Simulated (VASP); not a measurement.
Set up this calculation in VASP 6.6.1, as the native input.

| Item | Value |
| --- | --- |
| Task | electric field gradients |
| Functional | PBEsol |
| Potentials or basis | VASP PAW PBE potentials, release 64 (Mg, I) |
| Cutoff | 520 eV |
| k mesh | 7 × 7 × 4 |
| Occupations | fermi-dirac, width 0.03 eV |
| Spin | no spin polarisation |
| Dipole correction | no |
| Further INCAR settings | ALGO = Normal; EDIFF = 1e-08; NBANDS = 15 |

The structure of MgI2 lies in POSCAR:

```
MgI2
1.0
    4.0706261190      0.0000000000      0.0000000000
   -2.0353130595      3.5252656283      0.0000000000
    0.0000000000      0.0000000000      6.8620000000
Mg I
1 2
Direct
    0.0000000000      0.0000000000      0.0000000000
    0.3333333333      0.6666666667      0.7576300000
    0.6666666667      0.3333333333      0.2423700000
```

This cell differs from its parent crystal: equal xx and yy strain of -2 %.

These files were run (other wordings do the same):

INCAR

```
SYSTEM = MgI2
  PREC = Accurate
  ENCUT = 520
  EDIFF = 1E-8
  ISMEAR = -1
  SIGMA = 0.03
  LREAL = .FALSE.
  LASPH = .TRUE.
  NELM = 120
  ALGO = Normal
  ISIF = 2
  LWAVE = .FALSE.
  LCHARG = .FALSE.
  GGA = PS
  LEFG = .TRUE.
  NBANDS = 15
  GGA_COMPAT = .FALSE.
```

KPOINTS

```
Automatic mesh
0
G
  7 7 4
  0 0 0
```

Potentials or basis: VASP PAW PBE potentials, release 64 (Mg, I).

Run with:

```console
$ cat potpaw_PBE.64/Mg/POTCAR potpaw_PBE.64/I/POTCAR > POTCAR
$ mpirun -np 1 vasp_std > vasp.out
```

Results of the run:

```
Pressure                                : 1.1 GPa
Largest force                           : 0.113 eV/Å
Band gap on the k mesh                  : 3.54 eV (least direct gap 3.81 eV)
Largest electric field gradient by atom : Mg -0.2; I -30.3 V/Å²
```

Caveat: the cell differs from its parent crystal (equal xx and yy strain of -2 %); without QUAD_EFG the Cq values of the log hold for a quadrupole moment of 1 mb, not for the nuclei; the PAW data sets were made with another functional, which shifts forces and pressure a little; spin-orbit coupling is left out, which moves the levels of the heavy elements; this functional lacks dispersion, which binds layers or chains, so the pressure and a relaxed spacing across them are unreliable.

Wall time 62 s on 1 thread of Intel(R) Xeon(R) Platinum 8488C (Sapphire Rapids), on a shared host, peak memory 0.23 GiB.
